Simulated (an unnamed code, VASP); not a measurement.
## Na3SbH in VASP and in the unnamed code

```
Sb H Na
1.0
     4.63393    0.00000    0.00000
     0.00000    4.63393    0.00000
     0.00000    0.00000    4.63393
Sb H Na
1 1 3
Direct
  0.00000 0.00000 0.00000
  0.50000 0.50000 0.50000
  0.50000 0.50000 0.00000
  0.50000 0.00000 0.50000
  0.00000 0.50000 0.50000
```

Alike in both runs: functional LDA; k mesh 7 × 7 × 7; occupations fermi-dirac, width 0.05 eV; no spin polarisation.

The unnamed code relaxed the structure, and its values are those at the end. VASP's run is a single point on that final structure, the one shown.

```csv
,VASP,unnamed code
version,VASP 6.6.1,unnamed code
potentials or method,"VASP PAW LDA potentials, release 64 (Sb, H, Na_pv)","PAW with the unnamed code's default frozen-core files, scalar-relativistic"
plane-wave cutoff (eV),500,420
valence electrons in the cell,27,43
```

```csv
,VASP,unnamed code,unnamed code less VASP
pressure (GPa),0.0,0.0,-0.01
```

LDA's correlation is that of Perdew and Zunger in VASP and of Perdew and Wang (1992) in the unnamed code. VASP's potentials hold 27 valence electrons a cell and the unnamed code's 43, so a difference there can come from the potentials and not from the codes.

Neither program's run includes spin-orbit coupling.

How long it took:

|  | VASP | unnamed code |
| --- | --- | --- |
| wall time | not given | 8.3 s |
| run on | 1 core | 2 threads |
| processor | Intel Xeon (Emerald Rapids) | Intel Xeon at 2.7 GHz |
| launch command | `mpirun -np 1 vasp_std > vasp.out` | `dft run input.yaml --threads 2 --pin off --max-ram 5120MiB --backend cpu --events-out ev --progress --plain --runs-dir out` |

Each time is that of a single run on a host shared with other jobs, which can slow it. The unnamed code's time covers its whole relaxation, of 4 steps. The unnamed code was a development build. These times show the scale of the cost.
